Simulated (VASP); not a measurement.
Here is a VASP 6.6.1 calculation.

Contents of INCAR:

```
SYSTEM = Cu14Pd
ALGO = Normal
EDIFF = 1E-6
ENCUT = 520
GGA = PE
GGA_COMPAT = .False.
ISIF = 2
ISMEAR = 1
LASPH = .True.
LCHARG = .False.
LREAL = .False.
LWAVE = .False.
NBANDS = 95
NELM = 120
PREC = Accurate
SIGMA = 0.1
```

Contents of KPOINTS:

```
k-points
0
Gamma
  4 4 4
  0 0 0
```

File POSCAR:

```
Cu14Pd
1.0
   -3.6303500600      3.6303500600      3.6303500600
    3.6303500600     -3.6303500600      3.6303500600
    3.6303500600      3.6303500600     -3.6303500600
Pd Cu
1 14
Direct
    0.0556067588      0.1116665041      0.0556146092
   -0.0225815689      0.2548079344      0.7204341060
    0.0168300574      0.4968504332      0.4796452053
   -0.0016418527      0.7505307904      0.2470800295
    0.2385454531     -0.0105777678      0.7508029405
    0.2754755006      0.2547674425      0.5339500235
    0.2462040809      0.7504207459     -0.0010874984
    0.4856106080     -0.0277287309      0.4864782930
    0.5339019566      0.2547960898      0.2771639052
    0.4788191142      0.4966235956      0.0175083667
    0.5030802732      0.7503821822      0.7517618012
    0.7501410208     -0.0106586140      0.2387152714
    0.7206464822      0.2548305218     -0.0210211133
    0.7632722614      0.5279047388      0.7643947427
    0.7514041222      0.7506259603      0.5040400980
```

Potentials or basis: VASP PAW PBE potentials, release 64 (Pd, Cu).

Command:

```console
$ cat potpaw_PBE.64/Pd/POTCAR potpaw_PBE.64/Cu/POTCAR > POTCAR
$ mpirun -np 1 vasp_std > vasp.out
```

What does it give for the band gap on the k mesh?

Zero (bands 82 and 83 overlap by 1.49 eV).

Predict the largest force.

0.918 eV/Å.

Estimate the pressure.

0.0 GPa.

Forces on the atoms (eV/Å):
```
Pd  -0.643  0.004 -0.655
Cu   0.100  0.109  0.044
Cu  -0.016  0.000  0.028
Cu   0.058 -0.026  0.047
Cu  -0.087 -0.002  0.144
Cu   0.043 -0.087  0.100
Cu   0.048 -0.021  0.058
Cu   0.069 -0.003  0.071
Cu   0.098 -0.109  0.049
Cu   0.021  0.002 -0.020
Cu   0.058  0.026  0.047
Cu   0.133  0.001 -0.089
Cu   0.049  0.085  0.097
Cu   0.026 -0.002  0.024
Cu   0.045  0.022  0.055
```

Cost: the PBE single point behind this (15 atoms in its input) needed 18 min of wall time on one MPI rank of Intel Xeon Platinum 8488C (Sapphire Rapids). The host was shared with other jobs, which can slow a run.
